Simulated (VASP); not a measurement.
# CoO (R-3m) in VASP: single point with PBE

Aim: the single point of CoO with PBE.

Everything below comes from runs of VASP 6.6.1. Logs are shortened: lines on timing, memory, paths and dates and some standing lists are left out, and cuts for length are marked.

## Step 1: The cell of the first run

Symmetry: R-3m, No. 166, trigonal system. Conventional cell: a = 3.091 Å, b = 3.091 Å, c = 7.102 Å, α = 90.00°, β = 90.00°, γ = 120.00°. Co (site symmetry -3m) has 6 O at 2.14 Å within 2.8 Å. O (site symmetry -3m) has 6 Co at 2.14 Å within 2.8 Å.

## Step 2: Single point, PBE, collinear spin, ferromagnetic start (strain +0.000 along x and y, +0.030 along z)

Input file INCAR:

```
SYSTEM = CoO
PREC = Accurate ; ENCUT = 520
EDIFF = 1E-6 ; ISMEAR = 0
SIGMA = 0.15 ; LREAL = .False.
LASPH = .True. ; NELM = 150
ALGO = Normal ; ISIF = 2
LWAVE = .False. ; LCHARG = .False.
ISPIN = 2 ; MAGMOM = 2.7 0.34
LORBIT = 11 ; LMAXMIX = 4
GGA = PE ; NBANDS = 18
```

Input file KPOINTS:

```
Automatic mesh
0
Gamma
  24 24 24
  0 0 0
```

Input file POSCAR:

```
CoO
1.0
    1.5453433649      0.8922044077      2.3674485175
   -1.5453433649      0.8922044077      2.3674485175
    0.0000000000     -1.7844088155      2.3674485175
Co O
1 1
Direct
    0.0000000000      0.0000000000      0.0000000000
    0.5000000000      0.5000000000      0.5000000000
```

Potentials or basis: VASP PAW PBE potentials, release 64 (Co, O).

Launch:

```sh
cat potpaw_PBE.64/Co/POTCAR potpaw_PBE.64/O/POTCAR > POTCAR
mpirun -np 1 vasp_std > vasp.out
```

OUTCAR:

```text
SYSTEM = CoO
   PREC = Accurate
   ENCUT = 520
   EDIFF = 1E-6
   ISMEAR = 0
   LREAL = .False.
   LASPH = .True.
   NELM = 150
   ISIF = 2
   ISPIN = 2
   LORBIT = 11
   GGA = PE

 ion  position               nearest neighbor table
   1  0.000  0.000  0.000-   2 2.14   2 2.14   2 2.14   2 2.14   2 2.14   2 2.14
   2  0.500  0.500  0.500-   1 2.14   1 2.14   1 2.14   1 2.14   1 2.14   1 2.14

  LATTYP: Found a trigonal (rhomboedric) cell.
 ALAT       =     2.9646125048
 COS(alpha) =     0.4565693780

  Lattice vectors:

 A1 = (   1.5453433649,   0.8922044077,   2.3674485175)
 A2 = (  -1.5453433649,   0.8922044077,   2.3674485175)
 A3 = (   0.0000000000,  -1.7844088155,   2.3674485175)

Analysis of symmetry for initial positions (statically):
=====================================================================
 Subroutine PRICEL returns:
 Original cell was already a primitive cell.

 Routine SETGRP: Setting up the symmetry group for a
 trigonal (rhombohedral) supercell.

 Subroutine GETGRP returns: Found 12 space group operations
 (whereof 12 operations were pure point group operations)
 out of a pool of 12 trial point group operations.

The static configuration has the point symmetry D_3d.

Analysis of symmetry for dynamics (positions and initial velocities):
=====================================================================
 Subroutine PRICEL returns:
 Original cell was already a primitive cell.

 Routine SETGRP: Setting up the symmetry group for a
 trigonal (rhombohedral) supercell.

 Subroutine GETGRP returns: Found 12 space group operations
 (whereof 12 operations were pure point group operations)
 out of a pool of 12 trial point group operations.

The dynamic configuration has the point symmetry D_3d.

Analysis of structural, dynamic, and magnetic symmetry:
=====================================================================
 Subroutine PRICEL returns:
 Original cell was already a primitive cell.

 Routine SETGRP: Setting up the symmetry group for a
 trigonal (rhombohedral) supercell.

 Subroutine GETGRP returns: Found 12 space group operations
 (whereof 12 operations were pure point group operations)
 out of a pool of 12 trial point group operations.

The overall configuration has the point symmetry D_3d.

 Subroutine INISYM returns: Found 12 space group operations
 (whereof 12 operations are pure point group operations),
 and found     1 'primitive' translations

----------------------------------------------------------------------------------------

                                     Primitive cell

  volume of cell :      19.5849

  direct lattice vectors                    reciprocal lattice vectors
     1.545343365  0.892204408  2.367448518     0.323552688  0.186803232  0.140798556
    -1.545343365  0.892204408  2.367448518    -0.323552688  0.186803232  0.140798556
     0.000000000 -1.784408815  2.367448518     0.000000000 -0.373606463  0.140798556

  length of vectors
     2.964612505  2.964612505  2.964612505     0.399256838  0.399256838  0.399256838

  position of ions in fractional coordinates (direct lattice)
     0.000000000  0.000000000  0.000000000
     0.500000000  0.500000000  0.500000000

  ion indices of the primitive-cell ions
   primitive index   ion index
                 1           1
                 2           2

----------------------------------------------------------------------------------------

 KPOINTS: Automatic mesh

Automatic generation of k-mesh.
 Grid dimensions read from file:
 generate k-points for:   24   24   24

 Generating k-lattice:

  Cartesian coordinates                     Fractional coordinates (reciprocal lattice)
     0.013481362  0.007783468  0.005866607     0.041666667 -0.000000000  0.000000000
    -0.013481362  0.007783468  0.005866607    -0.000000000  0.041666667  0.000000000
     0.000000000 -0.015566936  0.005866607     0.000000000  0.000000000  0.041666667

  Length of vectors
     0.016635702  0.016635702  0.016635702

  Shift w.r.t. Gamma in fractional coordinates (k-lattice)
     0.000000000  0.000000000  0.000000000

 Subroutine IBZKPT returns following result:
 ===========================================

 Found   1313 irreducible k-points:

 Following reciprocal coordinates:
            Coordinates               Weight
  0.000000  0.000000  0.000000      1.000000
  0.041667  0.000000 -0.000000      6.000000
  0.083333  0.000000 -0.000000      6.000000
  0.125000  0.000000  0.000000      6.000000
  0.166667  0.000000 -0.000000      6.000000
  0.208333  0.000000  0.000000      6.000000
[... 16 lines left out ...]
  0.416667  0.041667 -0.000000     12.000000
  0.458333  0.041667 -0.000000     12.000000
 [... further k-points ...]
   k-points           NKPTS =   1313   k-points in BZ     NKDIM =   1313   number of bands    NBANDS=     18
   number of dos      NEDOS =    301   number of ions     NIONS =      2
   total plane-waves  NPLWV =  13824
   dimension x,y,z NGX =    24 NGY =   24 NGZ =   24
   dimension x,y,z NGXF=    48 NGYF=   48 NGZF=   48
   ions per type =               1   1
   NGX,Y,Z   is equivalent  to a cutoff of  13.46, 13.46, 13.46 a.u.
   NGXF,Y,Z  is equivalent  to a cutoff of  26.92, 26.92, 26.92 a.u.
 SYSTEM =  CoO
   PREC   = accura    normal or accurate (medium, high low for compatibility)
   ISTART =      0    job   : 0-new  1-cont  2-samecut
   ICHARG =      2    charge: 1-file 2-atom 10-const
   ISPIN  =      2    spin polarized calculation?
   LNONCOLLINEAR =      F non collinear calculations
   LSORBIT =      F    spin-orbit coupling
   LASPH  =      T    aspherical Exc in radial PAW
   ENCUT  =  520.0 eV  38.22 Ry    6.18 a.u.   5.51  5.51  5.51*2*pi/ulx,y,z
   NELM   =    150;   NELMIN=  2; NELMDL= -5     # of ELM steps
   EDIFF  = 0.1E-05   stopping-criterion for ELM
   LREAL  =      F    real-space projection
   EDIFFG = 0.1E-04   stopping-criterion for IOM
   NSW    =      0    number of steps for IOM
   IBRION =     -1    ionic relax: 0-MD 1-quasi-New 2-CG
   NFREE  =      0    steps in history (QN), initial steepest desc. (CG)
   ISIF   =      2    stress and relaxation
   ISYM   =      2    0-nonsym 1-usesym 2-fastsym
   POTIM  = 0.5000    time-step for ionic-motion
   TEBEG  =    0.0;   TEEND  =   0.0 temperature during run
   PSTRESS=    0.0 pullay stress
   NELECT =      15.0000    total number of electrons
   NUPDOWN=      -1.0000    fix difference up-down
   EMIN   =  10.00;   EMAX   =-10.00  energy-range for DOS
   EFERMI =   0.00;   METHOD = LEGACY
   ISMEAR =     0;   SIGMA  =   0.15  broadening in eV -4-tet -1-fermi 0-gaus
   EFERMI_NEDOS =   21; number of points for ismear=-14 and -15
   IALGO  =     38    algorithm
   IMIX   =      4    mixing-type and parameters
     AMIX     =   0.40;   BMIX     =  1.00
     AMIX_MAG =   1.60;   BMIX_MAG =  1.00
  volume/ion in A,a.u.               =       9.79        66.08
  Fermi-wavevector in a.u.,A,eV,Ry     =   1.497838  2.830504 30.524928  2.243519
  Thomas-Fermi vector in A             =   2.609674
   LORBIT       =     11    0 simple, 1 ext, 2 COOP (PROOUT), +10 PAW based schemes
   GGA     = PE    functional components
   LHFCALC =     F    Hartree Fock is set to
   AEXX    =    0.0000 exact exchange contribution
   IVDW    =     0    specifies the selected vdW correction
   LEPSILON=     F    determine dielectric tensor
   LRPA    =     F    only Hartree local field effects (RPA)
 spin polarized calculation
 Gauss-broadening in eV      SIGMA  =   0.15
  energy-cutoff  :      520.00
  volume of cell :       19.58
 maximum number of plane-waves:       542
 NGX is ok and might be reduce to    24

 number of electron      15.0000001 magnetization       2.9081154

 Free energy of the ion-electron system (eV)
  ---------------------------------------------------
  ext. energy  EPLUGINS =         0.00000000
  ---------------------------------------------------
  free energy    TOTEN  =       -13.06652782 eV

  energy without entropy =      -13.02431298  energy(sigma->0) =      -13.04542040

 E-fermi :   7.6854     XC(G=0): -12.3351

 val. band max:        7.6853207258   @ k =   0.4583   0.2917  -0.0000
 cond. band min:       7.6857891276   @ k =   0.4583   0.4583   0.4167
 fundamental gap:      0.0004684018
 Fermi energy:         7.6853569345

 spin component 1

 k-point     1 :       0.0000    0.0000    0.0000
  band No.  band energies     occupation
      1     -12.3418      1.00000
      2       4.4062      1.00000
      3       4.4062      1.00000
      4       4.5489      1.00000
      5       4.5489      1.00000
      6       4.5843      1.00000
[... 10 lines left out ...]
     17      29.9263      0.00000
     18      32.5322      0.00000
[... 463 lines left out ...]
 k-point    24 :       0.4583    0.0417   -0.0000
  band No.  band energies     occupation
      1     -11.2191      1.00000
      2      -0.1963      1.00000
      3       1.7526      1.00000
      4       2.1380      1.00000
      5       5.1766      1.00000
      6       5.4032      1.00000
[... 10 lines left out ...]
     17      33.1671      0.00000
     18      34.6384      0.00000

 [... further k-points ...]

 spin component 2

 k-point     1 :       0.0000    0.0000    0.0000
  band No.  band energies     occupation
      1     -11.8412      1.00000
      2       5.0920      1.00000
      3       5.0920      1.00000
      4       5.5024      1.00000
      5       6.5451      1.00000
      6       6.5451      1.00000
[... 10 lines left out ...]
     17      30.8913      0.00000
     18      33.3398      0.00000
[... 463 lines left out ...]
 k-point    24 :       0.4583    0.0417   -0.0000
  band No.  band energies     occupation
      1     -10.6823      1.00000
      2       0.3547      1.00000
      3       3.1344      1.00000
      4       3.5401      1.00000
      5       7.3736      0.99835
      6       7.4693      0.97918
[... 10 lines left out ...]
     17      33.6187      0.00000
     18      35.1343      0.00000

 [... further k-points ...]

------------------------ aborting loop because EDIFF is reached ----------------------------------------

  FORCE on cell =-STRESS in cart. coord.  units (eV):
  Direction    XX          YY          ZZ          XY          YZ          ZX
  --------------------------------------------------------------------------------------
  -------------------------------------------------------------------------------------
  Total       -0.5852014     -0.5852014     -0.5824529      0.0000000      0.0000000      0.0000000
  in kB      -47.8734605    -47.8734605    -47.6486071      0.0000000      0.0000000      0.0000000
  external PRESSURE =     -47.7985094 kB  Pullay stress =       0.0000000 kB

 VOLUME and BASIS-vectors are now :
 -----------------------------------------------------------------------------
  energy-cutoff  :      520.00
  volume of cell :       19.58
      direct lattice vectors                 reciprocal lattice vectors
     1.545343365  0.892204408  2.367448518     0.323552688  0.186803232  0.140798556
    -1.545343365  0.892204408  2.367448518    -0.323552688  0.186803232  0.140798556
     0.000000000 -1.784408815  2.367448518     0.000000000 -0.373606463  0.140798556

 POSITION                                       TOTAL-FORCE (eV/Angst)
 -----------------------------------------------------------------------------------
      0.00000      0.00000      0.00000        -0.000000     -0.000000     -0.000000
      0.00000     -0.00000      3.55117         0.000000      0.000000      0.000000
 -----------------------------------------------------------------------------------
    total drift:                               -0.000000      0.000000     -0.000000

  FREE ENERGIE OF THE ION-ELECTRON SYSTEM (eV)
  ---------------------------------------------------
  free  energy   TOTEN  =       -13.0665278237 eV

  energy  without entropy=      -13.0243129835  energy(sigma->0) =      -13.04542040

 total charge

# of ion       s       p       d       tot
------------------------------------------
    1        0.291   0.347   7.132   7.769
    2        1.556   3.415   0.000   4.971
--------------------------------------------------
tot          1.847   3.761   7.132  12.741

 magnetization (x)

# of ion       s       p       d       tot
------------------------------------------
    1        0.020   0.017   2.522   2.559
    2        0.028   0.270   0.000   0.297
--------------------------------------------------
tot          0.048   0.287   2.522   2.857
```

Wall time 5.9 min (1 thread of Intel Xeon 6975P-C (Granite Rapids), shared host); peak memory 0.71 GiB.

Results:

* Free energy: -13.0665 eV
* Pressure: -4.8 GPa
* Net moment: 2.91 μB per cell
* Site moments: Co +2.56; O +0.30 μB
* Valence electrons inside the program's atomic spheres: Co 7.77; O 4.97

Caveat: the cell differs from its parent crystal (strain +0.000 along x and y, +0.030 along z); the cell stands under tension; a cell with one magnetic atom can't hold antiferromagnetic order, which such compounds often take; semilocal functionals often make such compounds metallic where correlation or magnetic order opens a gap, which also shifts bond lengths.
